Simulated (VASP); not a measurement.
## SrCo3: single point with PBEsol

Crystal: SrCo3.

```
CELL_PARAMETERS angstrom
4.08819 0.00000 0.00000
0.00000 4.08819 0.00000
0.00000 0.00000 4.08819
ATOMIC_POSITIONS crystal
Sr 0.00000 0.00000 0.00000
Co 0.00000 0.50000 0.50000
Co 0.50000 0.50000 0.00000
Co 0.50000 0.00000 0.50000
```

```json
{
  "Program": "VASP 6.6.1",
  "Task": "single point",
  "Functional": "PBEsol",
  "Potentials or basis": "VASP PAW PBE potentials, release 64 (Sr_sv, Co)",
  "Cutoff": "520 eV",
  "k mesh": "8 × 8 × 8",
  "Occupations": "gaussian, width 0.05 eV",
  "Spin": "collinear spin, ferromagnetic start",
  "Starting moments": "[0.0, 1.76, 1.76, 1.76] μB",
  "Dipole correction": "no",
  "Further INCAR settings": "ALGO = Normal; EDIFF = 1e-06; NBANDS = 30"
}
```

```
Pressure                                              : -8.9 GPa
Net moment                                            : 4.19 μB per cell
Site moments                                          : Sr -0.11; Co +1.52 μB
Valence electrons inside the program's atomic spheres : Sr 8.24; Co 7.91
```

Levels at points of the mesh, in eV from the Fermi level:
Spin up:
| k point | band 18 | band 19 | band 20 | band 21 | band 22 | band 23 | band 24 | band 25 |
| --- | --- | --- | --- | --- | --- | --- | --- | --- |
| (0.00, 0.00, 0.00) | -0.74 | -0.74 | -0.74 | 2.85 | 2.85 | 3.05 | 3.05 | 3.05 |
| (0.50, 0.00, 0.00) | -1.28 | -1.18 | -1.18 | -0.74 | 2.53 | 2.53 | 2.83 | 6.08 |
| (0.50, 0.50, 0.00) | -1.53 | -1.28 | -1.07 | -0.31 | 0.82 | 0.82 | 3.74 | 3.74 |
| (0.50, 0.50, 0.50) | -0.88 | -0.88 | -0.30 | 1.40 | 1.40 | 1.40 | 2.16 | 2.16 |
Spin down:
```csv
k point,band 13,band 14,band 15,band 16,band 17,band 18,band 19,band 20
"(0.00, 0.00, 0.00)",-0.32,-0.32,0.50,0.50,0.76,0.76,0.76,0.87
"(0.50, 0.00, 0.00)",-0.78,-0.78,-0.08,0.01,0.01,0.05,0.17,0.59
"(0.50, 0.50, 0.00)",-0.63,-0.51,-0.43,-0.09,0.02,0.06,0.06,0.07
"(0.50, 0.50, 0.50)",-0.17,-0.17,-0.17,-0.11,-0.11,0.75,0.75,0.75
```

Run time: 91 s on 1 thread of AMD EPYC 9R45 96-Core Processor (Zen 5), with other jobs on the host, peak memory 0.22 GiB.

Caveat: the cell stands under tension; the PAW data sets were made with another functional, which shifts forces and pressure a little.
